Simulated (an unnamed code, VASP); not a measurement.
**Cd3O2: VASP beside the unnamed code**

```
Cd O
1.0
     4.74008    0.00000    0.00000
     0.00000    4.74008    0.00000
     0.00000    0.00000    4.72929
Cd O
3 2
Cartesian
  0.0000 2.3700 0.0000
  2.3700 0.0000 0.0000
  2.3700 2.3700 2.3646
  2.3700 2.3700 4.0501
  2.3700 2.3700 0.6792
```

Alike in both runs: task relaxation of cell and atoms; functional PBE; k mesh 4 × 4 × 4; occupations gaussian, width 0.2 eV; no spin polarisation.

|  | VASP | unnamed code |
| --- | --- | --- |
| version | VASP 6.6.1 | unnamed code |
| potentials or method | VASP PAW PBE potentials, release 64 (Cd, O) | scalar-relativistic, plane waves, PAW |
| plane-wave cutoff (eV) | 600 | 420 |
| valence electrons in the cell | 48 | 72 |

The unnamed code gave:

| Property | Result |
| --- | --- |
| relaxed volume (Å³/atom) | 23.14 |
| relaxed length of the cell vector where the two differ most in proportion (Å) | 6.758 |

**Question.** What did VASP give for the same quantities?

**Answer.** Relaxed volume (Å³/atom): 22.95; relaxed length of the cell vector where the two differ most in proportion (Å): 6.677.

VASP's potentials hold 48 valence electrons a cell and the unnamed code's 72, so a difference there can come from the potentials and not from the codes.

Run times:

- unnamed code: 74 s of wall time on 1 thread of an Arm Neoverse V2, started by `dft run input.yaml --threads 1 --pin off --max-ram 2560MiB --backend cpu --events-out ev --progress --plain --runs-dir out`.

Each run was timed once on a host shared with other jobs, which can slow it. The unnamed code's time covers its whole relaxation, of 14 steps. The unnamed code was a development build. These times show the scale of the cost.
